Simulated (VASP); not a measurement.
Write the native input for VASP 6.6.1 that does the following.

```yaml
Task: single point
Functional: PBE0
Potentials_or_basis: VASP PAW PBE potentials, release 64 (H, Sn_d, Tl_d, Ca_sv)
Cutoff: 400 eV
k_mesh: 3 × 3 × 2
Occupations: methfessel-paxton, width 0.0484 eV
Spin: no spin polarisation
Dipole_correction: no
Grid_for_exact_exchange_PRECFOCK: Normal
Further_INCAR_settings: ALGO = Normal; EDIFF = 1e-06; NBANDS = 27
Share_of_exact_exchange: 0.25
```

Crystal: CaTlSnH.

```
CELL_PARAMETERS angstrom
2.26381 3.86865 -0.05342
-2.24644 3.85863 -0.02240
-0.03514 -0.04959 5.09931
ATOMIC_POSITIONS crystal
H 0.66958 0.66777 0.96429
Sn 0.34501 0.31875 0.44658
Tl 0.65639 0.68382 0.62444
Ca 0.01817 0.99054 0.99667
```

These files were run (other wordings do the same):

POSCAR

```
CaTlSnH
1.0
    2.2638092300      3.8686526800     -0.0534209500
   -2.2464436200      3.8586264900     -0.0224049200
   -0.0351376600     -0.0495949900      5.0993121800
H Sn Tl Ca
1 1 1 1
Direct
    0.6695840000      0.6677680000      0.9642940000
    0.3450130000      0.3187510000      0.4465770000
    0.6563880000      0.6838200000      0.6244430000
    0.0181650000      0.9905370000      0.9966680000
```

INCAR.step1

```
SYSTEM = CaTlSnH
  PREC = Accurate
  ENCUT = 400
  EDIFF = 1E-5
  ISMEAR = 1
  SIGMA = 0.0484
  LREAL = .False.
  LASPH = .True.
  NELM = 120
  ALGO = Normal
  ISIF = 2
  LWAVE = .True.
  NBANDS = 27
  GGA = PE
  GGA_COMPAT = .False.
```

INCAR.step2

```
SYSTEM = CaTlSnH
  PREC = Accurate
  ENCUT = 400
  EDIFF = 1E-6
  ISMEAR = 1
  SIGMA = 0.0484
  LREAL = .False.
  LASPH = .True.
  NELM = 120
  ALGO = Normal
  ISIF = 2
  LWAVE = .False.
  LCHARG = .True.
  GGA = PE
  LHFCALC = .True.
  AEXX = 0.25
  PRECFOCK = Normal
  LELF = .True.
  LVHAR = .True.
  NBANDS = 27
  ISTART = 1
  GGA_COMPAT = .False.
```

KPOINTS

```
Automatic mesh
0
Gamma
  3 3 2
  0 0 0
```

Potentials or basis: VASP PAW PBE potentials, release 64 (H, Sn_d, Tl_d, Ca_sv).

The run is started by

```bash
$ cat potpaw_PBE.64/H/POTCAR potpaw_PBE.64/Sn_d/POTCAR potpaw_PBE.64/Tl_d/POTCAR potpaw_PBE.64/Ca_sv/POTCAR > POTCAR
$ cp INCAR.step1 INCAR
$ mpirun -np 1 vasp_std > vasp.out
$ cp INCAR.step2 INCAR
$ mpirun -np 1 vasp_std > vasp.out
```

It gave:

```json
{
  "Pressure": "5.7 GPa",
  "Largest force": "1.988 eV/Å",
  "Band gap on the k mesh": "zero (bands 19 and 20 overlap by 0.27 eV)"
}
```

Caveat: the k points lie up to 0.62 Å⁻¹ apart; the PAW data sets were made with another functional, which shifts forces and pressure a little; spin-orbit coupling is left out, which moves the levels of the heavy elements.

Wall time 25 min on 1 thread of Intel Xeon 8259CL, with other jobs on the host, peak memory 0.18 GiB.
